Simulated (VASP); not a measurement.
Here is a VASP 6.6.1 calculation.

Contents of INCAR:

```
PREC = Accurate ; ENCUT = 520
EDIFF = 1E-6 ; ISMEAR = -1
SIGMA = 0.02 ; LREAL = F
LASPH = T ; NELM = 60
ALGO = Normal ; ISIF = 2
LWAVE = F ; LCHARG = T
LDIPOL = T ; IDIPOL = 3
DIPOL = 0.5 0.5 0.304 ; LELF = T
LVHAR = T ; LVACPOTAV = T
NBANDS = 19
```

KPOINTS

```
Automatic mesh
0
Gamma
  12 12 1
```

File POSCAR:

```
CrSeO
1.0
    2.8635721493      0.0000000000      0.0000000000
   -1.4317860747      2.4799262268      0.0000000000
    0.0000000000      0.0000000000     29.6375219608
Cr O Se
1 1 1
Direct
    0.3333333333      0.6666666667      0.3121145819
    0.6666666667      0.3333333333      0.3444337341
    0.6666666667      0.3333333333      0.2544590225
```

Potentials or basis: VASP PAW LDA potentials, release 64 (Cr_pv, O, Se).

Launch:

```bash
$ cat potpaw_LDA.64/Cr_pv/POTCAR potpaw_LDA.64/O/POTCAR potpaw_LDA.64/Se/POTCAR > POTCAR
$ mpirun -np 1 vasp_std > vasp.out
```

Q: What does it give for the largest force?

A: 0.093 eV/Å.

Q: What does it give for the band gap on the k mesh?

A: Zero (bands 12 and 13 overlap by 0.35 eV).

Forces on the atoms (eV/Å):
```
Cr   0.000  0.000 -0.025
O    0.000  0.000  0.093
Se   0.000  0.000 -0.068
```

Caveat: the run has no spin polarisation; semilocal functionals often make such compounds metallic where correlation or magnetic order opens a gap, which also shifts bond lengths. Spin polarisation is off, so any magnetic state and its effect on volume and gap are missing.

The LDA single point behind this (3 atoms in its input) needed 77 s of wall time on one MPI rank of Intel Xeon 6975P-C (Granite Rapids). The host was shared with other jobs, which can slow a run.
